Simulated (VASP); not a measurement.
Set up this calculation in VASP 6.6.1, as the native input.

| Item | Value |
| --- | --- |
| Task | single point |
| Functional | PBEsol |
| Potentials or basis | VASP PAW PBE potentials, release 64 (Fe) |
| Cutoff | 520 eV |
| k mesh | 20 × 20 × 6 |
| Occupations | fermi-dirac, width 0.1 eV |
| Spin | no spin polarisation |
| Dipole correction | no |
| Further INCAR settings | ALGO = Normal; EDIFF = 1e-06; NBANDS = 24 |

The structure of Fe lies in POSCAR:

```
Fe
1.0
    2.4194832228      0.0000000000      0.0000000000
   -1.2097416114      2.0953339350      0.0000000000
    0.0000000000      0.0000000000      7.7882904502
Fe
4
Direct
    0.0000000000      1.0000000000      0.0000000000
    0.0000000000      1.0000000000      0.5000000000
    0.3333333333      0.6666666667      0.2500000000
    0.6666666667      0.3333333333      0.7500000000
```

This isn't the form of Fe at room conditions, which is bcc.

One way to write it, as run:

INCAR

```
SYSTEM = Fe
  PREC = Accurate
  ENCUT = 520
  EDIFF = 1E-6
  ISMEAR = -1
  SIGMA = 0.1
  LREAL = .False.
  LASPH = .True.
  NELM = 60
  ALGO = Normal
  ISIF = 2
  LWAVE = .False.
  LCHARG = .True.
  GGA = PS
  LELF = .True.
  LVHAR = .True.
  NBANDS = 24
```

KPOINTS

```
Automatic mesh
0
Gamma
  20 20 6
  0 0 0
```

Potentials or basis: VASP PAW PBE potentials, release 64 (Fe).

The run is started by

```console
$ cat potpaw_PBE.64/Fe/POTCAR > POTCAR
$ mpirun -np 1 vasp_std > vasp.out
```

It gave:

```yaml
Pressure: -0.4 GPa
Band_gap_on_the_k_mesh: zero (bands 16 and 17 overlap by 1.79 eV)
```

Caveat: the PAW data sets were made with another functional, which shifts forces and pressure a little; the run has no spin polarisation.

It took 2.3 min on 1 thread of Intel(R) Xeon(R) Platinum 8375C CPU @ 2.90GHz (Ice Lake), on a shared host, peak memory 0.24 GiB.
